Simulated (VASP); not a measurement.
# CsPb2Br5 (I4/mcm) in VASP: electric field gradients with PBE

Aim: the electric field gradients of CsPb2Br5 with PBE.

Program: VASP 6.6.1. These are calculated values, not measurements. Logs are shortened: lines on timing, memory, paths and dates and some standing lists are left out, and cuts for length are marked.

## Step 1: The cell of the first run

It takes space group I4/mcm (No. 140, tetragonal). The conventional cell has a = 8.537 Å, b = 8.537 Å, c = 15.586 Å, α = 90.00°, β = 90.00°, γ = 90.00°. Cs (site symmetry 422) has 10 Br at 3.76 to 3.90 Å and 8 Pb at 5.03 Å within 5.1 Å. Within 3.8 Å of Pb (site symmetry m2m) lie 8 Br at 2.92 to 3.38 Å. Br (site symmetry 4/m) has 4 Pb at 3.18 Å and 8 Br at 3.79 Å and 2 Cs at 3.90 Å within 4.2 Å. Br (site symmetry m) has 3 Pb at 2.92 to 3.38 Å and 4 Br at 3.71 to 3.94 Å and 2 Cs at 3.76 Å within 4.0 Å.

## Step 2: Electric field gradients, PBE

INCAR

```
PREC     = Accurate       # precision mode
ENCUT    = 520            # plane-wave cutoff, eV
EDIFF    = 1E-8           # SCF threshold, eV
ISMEAR   = -1             # smearing method
SIGMA    = 0.02           # smearing width, eV
LREAL    = Auto         
LASPH    = True           # aspherical terms in the spheres
NELM     = 100            # most SCF steps
ALGO     = Normal         # electronic algorithm
ISIF     = 2              # what is computed and relaxed
LWAVE    = False          # write WAVECAR
LCHARG   = False          # write CHGCAR
GGA      = PE             # functional
LEFG     = True         
NBANDS   = 86             # bands
```

KPOINTS

```
Automatic mesh
0
Gamma
  5 5 5
```

POSCAR

```
CsPb2Br5
1.0
   -4.2686127600      4.2686127600      7.7929529800
    4.2686127600     -4.2686127600      7.7929529800
    4.2686127600      4.2686127600     -7.7929529800
Cs Pb Br
2 4 10
Direct
    0.7500000000      0.7500000000      0.0000000000
    0.2500000000      0.2500000000      0.0000000000
    0.6674201900      0.8325798100      0.5000000000
    0.3325798100      0.1674201900      0.5000000000
    0.8325798100      0.3325798100      0.1651596200
    0.1674201900      0.6674201900      0.8348403800
    0.5000000000      0.5000000000      0.0000000000
    0.0000000000      0.0000000000      0.0000000000
    0.7198828200      0.5273875800      0.5000000000
    0.2801171800      0.4726124200      0.5000000000
    0.0273875800      0.2198828200      0.5000000000
    0.9726124200      0.7801171800      0.5000000000
    0.5273875800      0.0273875800      0.8075047600
    0.4726124200      0.9726124200      0.1924952400
    0.2198828200      0.7198828200      0.1924952400
    0.7801171800      0.2801171800      0.8075047600
```

Potentials or basis: VASP PAW PBE potentials, release 64 (Cs_sv, Pb_d, Br).

Run with:

```sh
$ cat potpaw_PBE.64/Cs_sv/POTCAR potpaw_PBE.64/Pb_d/POTCAR potpaw_PBE.64/Br/POTCAR > POTCAR
$ mpirun -np 1 vasp_std > vasp.out
```

OUTCAR:

```text
PREC = Accurate
   ENCUT = 520
   EDIFF = 1E-8
   ISMEAR = -1
   LREAL = Auto
   LASPH = True
   NELM = 100
   ISIF = 2
   GGA = PE

 ion  position               nearest neighbor table
   1  0.750  0.750  0.000-
   2  0.250  0.250  0.000-
   3  0.667  0.833  0.500-   9 2.92  12 2.92   8 3.18   7 3.18  16 3.38  15 3.38  14 3.38  13 3.38
                             4 4.04
   4  0.333  0.167  0.500-  10 2.92  11 2.92   7 3.18   8 3.18  16 3.38  15 3.38  14 3.38  13 3.38
                             3 4.04
   5  0.833  0.333  0.165-  13 2.92  16 2.92   7 3.18   8 3.18  10 3.38  12 3.38  11 3.38   9 3.38
                             6 4.04
   6  0.167  0.667  0.835-  14 2.92  15 2.92   7 3.18   8 3.18   9 3.38  11 3.38  10 3.38  12 3.38
                             5 4.04
   7  0.500  0.500  0.000-   3 3.18   5 3.18   6 3.18   4 3.18
   8  0.000  0.000  0.000-   4 3.18   5 3.18   6 3.18   3 3.18
   9  0.720  0.527  0.500-   3 2.92   6 3.38   5 3.38
  10  0.280  0.473  0.500-   4 2.92   5 3.38   6 3.38
  11  0.027  0.220  0.500-   4 2.92   6 3.38   5 3.38
  12  0.973  0.780  0.500-   3 2.92   5 3.38   6 3.38
  13  0.527  0.027  0.808-   5 2.92   4 3.38   3 3.38
  14  0.473  0.973  0.192-   6 2.92   4 3.38   3 3.38
  15  0.220  0.720  0.192-   6 2.92   4 3.38   3 3.38
  16  0.780  0.280  0.808-   5 2.92   4 3.38   3 3.38

  LATTYP: Found a body centered tetragonal cell.
 ALAT       =     8.5372255200
 C/A-ratio  =     1.8256406515

  Lattice vectors:

 A1 = (  -4.2686127600,   4.2686127600,   7.7929529800)
 A2 = (   4.2686127600,  -4.2686127600,   7.7929529800)
 A3 = (   4.2686127600,   4.2686127600,  -7.7929529800)

Analysis of symmetry for initial positions (statically):
=====================================================================
 Subroutine PRICEL returns:
 Original cell was already a primitive cell.

 Routine SETGRP: Setting up the symmetry group for a
 body centered tetragonal supercell.

 Subroutine GETGRP returns: Found 16 space group operations
 (whereof  8 operations were pure point group operations)
 out of a pool of 16 trial point group operations.

The static configuration has the point symmetry C_4h.
 The point group associated with its full space group is D_4h.

Analysis of symmetry for dynamics (positions and initial velocities):
=====================================================================
 Subroutine PRICEL returns:
 Original cell was already a primitive cell.

 Routine SETGRP: Setting up the symmetry group for a
 body centered tetragonal supercell.

 Subroutine GETGRP returns: Found 16 space group operations
 (whereof  8 operations were pure point group operations)
 out of a pool of 16 trial point group operations.

The dynamic configuration has the point symmetry C_4h.
 The point group associated with its full space group is D_4h.

 Subroutine INISYM returns: Found 16 space group operations
 (whereof  8 operations are pure point group operations),
 and found     1 'primitive' translations

----------------------------------------------------------------------------------------

                                     Primitive cell

  volume of cell :     567.9833

  direct lattice vectors                    reciprocal lattice vectors
    -4.268612760  4.268612760  7.792952980     0.000000000  0.117134073  0.064160531
     4.268612760 -4.268612760  7.792952980     0.117134073  0.000000000  0.064160531
     4.268612760  4.268612760 -7.792952980     0.117134073  0.117134073  0.000000000

  length of vectors
     9.857597371  9.857597371  9.857597371     0.133555100  0.133555100  0.165652595

  position of ions in fractional coordinates (direct lattice)
     0.750000000  0.750000000  0.000000000
     0.250000000  0.250000000  0.000000000
     0.667420190  0.832579810  0.500000000
     0.332579810  0.167420190  0.500000000
     0.832579810  0.332579810  0.165159620
     0.167420190  0.667420190  0.834840380
[... 8 lines left out ...]
     0.219882820  0.719882820  0.192495240
     0.780117180  0.280117180  0.807504760

  ion indices of the primitive-cell ions
   primitive index   ion index
                 1           1
                 2           2
                 3           3
                 4           4
                 5           5
                 6           6
[... 8 lines left out ...]
                15          15
                16          16
[... 51 lines left out ...]
   dimension x,y,z NGXF=   160 NGYF=  160 NGZF=  160
   ions per type =               2   4  10
   NGX,Y,Z   is equivalent  to a cutoff of  13.49, 13.49, 13.49 a.u.
   NGXF,Y,Z  is equivalent  to a cutoff of  26.98, 26.98, 26.98 a.u.
 SYSTEM =  unknown system
   PREC   = accura    normal or accurate (medium, high low for compatibility)
   ISTART =      0    job   : 0-new  1-cont  2-samecut
   ICHARG =      2    charge: 1-file 2-atom 10-const
   ISPIN  =      1    spin polarized calculation?
   LNONCOLLINEAR =      F non collinear calculations
   LSORBIT =      F    spin-orbit coupling
   LASPH  =      T    aspherical Exc in radial PAW
   ENCUT  =  520.0 eV  38.22 Ry    6.18 a.u.  18.33 18.33 18.33*2*pi/ulx,y,z
   NELM   =    100;   NELMIN=  2; NELMDL= -5     # of ELM steps
   EDIFF  = 0.1E-07   stopping-criterion for ELM
   LREAL  =      T    real-space projection
   EDIFFG = 0.1E-06   stopping-criterion for IOM
   NSW    =      0    number of steps for IOM
   IBRION =     -1    ionic relax: 0-MD 1-quasi-New 2-CG
   NFREE  =      0    steps in history (QN), initial steepest desc. (CG)
   ISIF   =      2    stress and relaxation
   ISYM   =      2    0-nonsym 1-usesym 2-fastsym
   POTIM  = 0.5000    time-step for ionic-motion
   TEBEG  =    0.0;   TEEND  =   0.0 temperature during run
   PSTRESS=    0.0 pullay stress
   NELECT =     144.0000    total number of electrons
   NUPDOWN=      -1.0000    fix difference up-down
   EMIN   =  10.00;   EMAX   =-10.00  energy-range for DOS
   EFERMI =   0.00;   METHOD = LEGACY
   ISMEAR =    -1;   SIGMA  =   0.02  broadening in eV -4-tet -1-fermi 0-gaus
   EFERMI_NEDOS =   21; number of points for ismear=-14 and -15
   IALGO  =     38    algorithm
   IMIX   =      4    mixing-type and parameters
     AMIX     =   0.40;   BMIX     =  1.00
     AMIX_MAG =   1.60;   BMIX_MAG =  1.00
  volume/ion in A,a.u.               =      35.50       239.56
  Fermi-wavevector in a.u.,A,eV,Ry     =   1.036137  1.958015 14.606938  1.073580
  Thomas-Fermi vector in A             =   2.170513
   LORBIT       =      0    0 simple, 1 ext, 2 COOP (PROOUT), +10 PAW based schemes
   GGA     = PE    functional components
   LHFCALC =     F    Hartree Fock is set to
   AEXX    =    0.0000 exact exchange contribution
   IVDW    =     0    specifies the selected vdW correction
   LEPSILON=     F    determine dielectric tensor
   LRPA    =     F    only Hartree local field effects (RPA)
 non-spin polarized calculation
  energy-cutoff  :      520.00
  volume of cell :      567.98
 maximum number of plane-waves:     15321
 NGX is ok and might be reduce to    80

 number of electron     143.9999995 magnetization

 Free energy of the ion-electron system (eV)
  ---------------------------------------------------
  ext. energy  EPLUGINS =         0.00000000
  ---------------------------------------------------
  free energy    TOTEN  =       -51.12641048 eV

  energy without entropy =      -51.12641048  energy(sigma->0) =      -51.12641048

 E-fermi :   1.1303     XC(G=0):  -8.2258

 val. band max:        0.6349462309   @ k =  -0.2000   0.4000   0.2000
 cond. band min:       3.7228476070   @ k =  -0.4000  -0.4000   0.4000
 fundamental gap:      3.0879013761
 Fermi energy:         1.1303468722

 k-point     1 :       0.0000    0.0000    0.0000
  band No.  band energies     occupation
      1     -18.8512      2.00000
      2     -18.8482      2.00000
      3     -15.0753      2.00000
      4     -15.0636      2.00000
      5     -15.0402      2.00000
      6     -15.0354      2.00000
[... 1555 lines left out ...]
     83       6.0677      0.00000
     84       6.0677      0.00000
 [bands above 84 left out]

------------------------ aborting loop because EDIFF is reached ----------------------------------------

  FORCE on cell =-STRESS in cart. coord.  units (eV):
  Direction    XX          YY          ZZ          XY          YZ          ZX
  --------------------------------------------------------------------------------------
  -------------------------------------------------------------------------------------
  Total        2.3082400      2.3082400      2.5226061      0.0000000      0.0000000      0.0000000
  in kB        6.5111242      6.5111242      7.1158120      0.0000000      0.0000000      0.0000000
  external PRESSURE =       6.7126868 kB  Pullay stress =       0.0000000 kB

 VOLUME and BASIS-vectors are now :
 -----------------------------------------------------------------------------
  energy-cutoff  :      520.00
  volume of cell :      567.98
      direct lattice vectors                 reciprocal lattice vectors
    -4.268612760  4.268612760  7.792952980     0.000000000  0.117134073  0.064160531
     4.268612760 -4.268612760  7.792952980     0.117134073  0.000000000  0.064160531
     4.268612760  4.268612760 -7.792952980     0.117134073  0.117134073  0.000000000

 POSITION                                       TOTAL-FORCE (eV/Angst)
 -----------------------------------------------------------------------------------
      0.00000      0.00000     11.68943         0.000000     -0.000000      0.000000
      0.00000      0.00000      3.89648         0.000000     -0.000000      0.000000
      2.83931      1.42930      7.79295         0.039187     -0.039187      0.000000
      1.42930      2.83931      0.00000        -0.039187      0.039187      0.000000
     -1.42930      2.83931      7.79295         0.039187      0.039187     -0.000000
      5.69792      1.42930      0.00000        -0.039187     -0.039187     -0.000000
[... 8 lines left out ...]
      2.95599     -1.31262      5.82344         0.027178      0.027178     -0.042271
      1.31262      5.58123      1.96951        -0.027178     -0.027178      0.042271
 -----------------------------------------------------------------------------------
    total drift:                                0.000000      0.000000     -0.000000

  FREE ENERGIE OF THE ION-ELECTRON SYSTEM (eV)
  ---------------------------------------------------
  free  energy   TOTEN  =       -51.1264104820 eV

  energy  without entropy=      -51.1264104820  energy(sigma->0) =      -51.12641048

 Electric field gradients (V/A^2)
---------------------------------------------------------------------
 ion       V_xx      V_yy      V_zz      V_xy      V_xz      V_yz
---------------------------------------------------------------------
   1       1.894     1.894    -3.787     0.000     0.000     0.000
   2       1.894     1.894    -3.787     0.000     0.000     0.000
   3      11.534    11.534   -23.068   135.807    -0.000    -0.000
   4      11.534    11.534   -23.068   135.807    -0.000    -0.000
   5      11.534    11.534   -23.068  -135.808    -0.000    -0.000
   6      11.534    11.534   -23.068  -135.808    -0.000    -0.000
[... 8 lines left out ...]
  15      -8.948    -8.948    17.896    60.355   -39.260   -39.260
  16      -8.948    -8.948    17.896    60.355   -39.260   -39.260
---------------------------------------------------------------------

 Electric field gradients after diagonalization (V/A^2)
 (convention: |V_zz| > |V_xx| > |V_yy|)
----------------------------------------------------------------------
 ion       V_xx      V_yy      V_zz     asymmetry (V_yy - V_xx)/ V_zz
----------------------------------------------------------------------
   1       1.894     1.893    -3.787       0.000
   2       1.894     1.893    -3.787       0.000
   3    -124.273   -23.068   147.341       0.687
   4    -124.273   -23.068   147.341       0.687
   5    -124.274   -23.068   147.342       0.687
   6    -124.274   -23.068   147.342       0.687
[... 8 lines left out ...]
  15     -69.303   -23.344    92.647       0.496
  16     -69.303   -23.344    92.647       0.496
----------------------------------------------------------------------

           NMR quadrupolar parameters

 Cq : quadrupolar parameter    Cq=e*Q*V_zz/h
 eta: asymmetry parameters     (V_yy - V_xx)/ V_zz
 Q  : nuclear electric quadrupole moment in mb (millibarn)
----------------------------------------------------------------------
 ion       Cq(MHz)       eta       Q (mb)
----------------------------------------------------------------------
   1      -0.009       0.000       1.000
   2      -0.009       0.000       1.000
   3       0.356       0.687       1.000
   4       0.356       0.687       1.000
   5       0.356       0.687       1.000
   6       0.356       0.687       1.000
[... 8 lines left out ...]
  15       0.224       0.496       1.000
  16       0.224       0.496       1.000
----------------------------------------------------------------------
```

Run time: 35 min. Hardware: 1 thread of Intel Xeon Platinum 8488C (Sapphire Rapids), shared host; peak memory 1.2 GiB.

What came out:

| Item | Value |
| --- | --- |
| Free energy | -51.1264 eV |
| Pressure | 0.7 GPa |
| Largest force | 0.057 eV/Å |
| Band gap on the k mesh | 3.09 eV (least direct gap 3.22 eV) |
| Largest electric field gradient by atom | Cs -3.8; Pb +147.3; Br -176.7, +92.6 (each value once) V/Å² |

Forces in eV/Å, atoms in the order of the input:
```
Cs   0.000  0.000  0.000
Cs   0.000  0.000  0.000
Pb   0.039 -0.039  0.000
Pb  -0.039  0.039  0.000
Pb   0.039  0.039  0.000
Pb  -0.039 -0.039  0.000
Br   0.000  0.000  0.000
Br   0.000  0.000  0.000
Br  -0.027  0.027 -0.042
Br   0.027 -0.027  0.042
Br   0.027 -0.027 -0.042
Br  -0.027  0.027  0.042
Br  -0.027 -0.027 -0.042
Br   0.027  0.027  0.042
Br   0.027  0.027 -0.042
Br  -0.027 -0.027  0.042
```

Levels at points of the mesh, in eV from the valence-band top:
```csv
k point,band 69,band 70,band 71,band 72,band 73,band 74,band 75,band 76
"(0.00, 0.00, 0.00)",-0.47,-0.28,-0.28,-0.22,3.11,3.59,3.74,3.77
```

Electric field gradients, principal values (V/Å²):
```
 atom    least    middle  greatest (by size)
 1 Cs    1.893     1.894              -3.787
 2 Cs    1.893     1.894              -3.787
 3 Pb  -23.068  -124.273             147.341
 4 Pb  -23.068  -124.273             147.341
 5 Pb  -23.068  -124.274             147.342
 6 Pb  -23.068  -124.274             147.342
 7 Br   88.334    88.336            -176.670
 8 Br   88.334    88.336            -176.670
 9 Br  -23.344   -69.303              92.647
10 Br  -23.344   -69.303              92.647
11 Br  -23.344   -69.303              92.647
12 Br  -23.344   -69.303              92.647
13 Br  -23.344   -69.303              92.647
14 Br  -23.344   -69.303              92.647
15 Br  -23.344   -69.303              92.647
16 Br  -23.344   -69.303              92.647
```

Caveat: without QUAD_EFG the Cq values of the log hold for a quadrupole moment of 1 mb, not for the nuclei; spin-orbit coupling is left out, which moves the levels of the heavy elements. A k mesh can miss the band edges.
